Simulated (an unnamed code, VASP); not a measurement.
# Cr: VASP beside the unnamed code

Contents of INCAR:

```
SYSTEM = Cr
PREC = Accurate ; ENCUT = 520
EDIFF = 1E-7 ; ISMEAR = -1
SIGMA = 0.1 ; LREAL = .False.
LASPH = .True. ; NELM = 60
ALGO = Normal ; ISIF = 2
LWAVE = .False. ; LCHARG = .False.
GGA = CA ; NBANDS = 12
```

KPOINTS

```
Automatic mesh
0
Gamma
  15 15 15
  0 0 0
```

Contents of POSCAR:

```
Cr
1.0
    2.3700810438      0.0000000000      0.0000000000
    0.0000000000      2.3700810438      0.0000000000
    0.0000000000      0.0000000000      2.3700810438
Cr
1
Direct
    0.0000000000      0.0000000000      0.0000000000
```

Input for the unnamed code:

```yaml
crystal:
  lattice:
    - [2.3700810438, 0.0, 0.0]
    - [0.0, 2.3700810438, 0.0]
    - [0.0, 0.0, 2.3700810438]
  atoms:
    - { symbol: Cr, position: [0.0, 0.0, 0.0] }
hamiltonian:
  xc: lda
  pseudopotentials:
    kind: paw
    paw:
      Cr: "pseudopotentials/Cr.paw"
basis:
  ecutwfc: 420
  fft_grid_basis: typed
kpoints:
  mp_grid: { grid: [15, 15, 15], shift: [0, 0, 0] }
magnetization:
  spin_polarized: false
scf:
  occupations: { method: fermi_dirac, width: 0.1 }
  lower_state_search: "off"
output:
  stress: true
```

Alike in both runs: task single point; functional LDA; k mesh 15 × 15 × 15; occupations fermi-dirac, width 0.1 eV; no spin polarisation.

|  | VASP | unnamed code |
| --- | --- | --- |
| version | VASP 6.6.1 | unnamed code |
| potentials or method | VASP PAW LDA potentials, release 64 (Cr_pv), cutoff 520 eV | plane waves (420 eV) with PAW, scalar-relativistic |
| valence electrons in the cell | 12 | 14 |

```tsv
	VASP	unnamed code	unnamed code less VASP
pressure (GPa)	-19.6	-19.6	-0.06
```

LDA's correlation is that of Perdew and Zunger in VASP and of Perdew and Wang (1992) in the unnamed code. VASP's potentials hold 12 valence electrons a cell and the unnamed code's 14, so a difference there can come from the potentials and not from the codes.

How long it took:

|  | VASP | unnamed code |
| --- | --- | --- |
| wall time | not given | 0.84 s |
| run on | 1 core | 2 threads |
| processor | Intel Xeon 8259CL | Intel Xeon Platinum 8375C (Ice Lake) |
| launch command | `mpirun -np 1 vasp_std > vasp.out` | `dft run input.yaml --threads 2 --pin off --max-ram 5120MiB --backend cpu --events-out ev --progress --plain --runs-dir out` |

Each run was timed once on a shared host, so it is rough. A time includes anything else that the run computed. The unnamed code was a development build. These times show the scale of the cost.
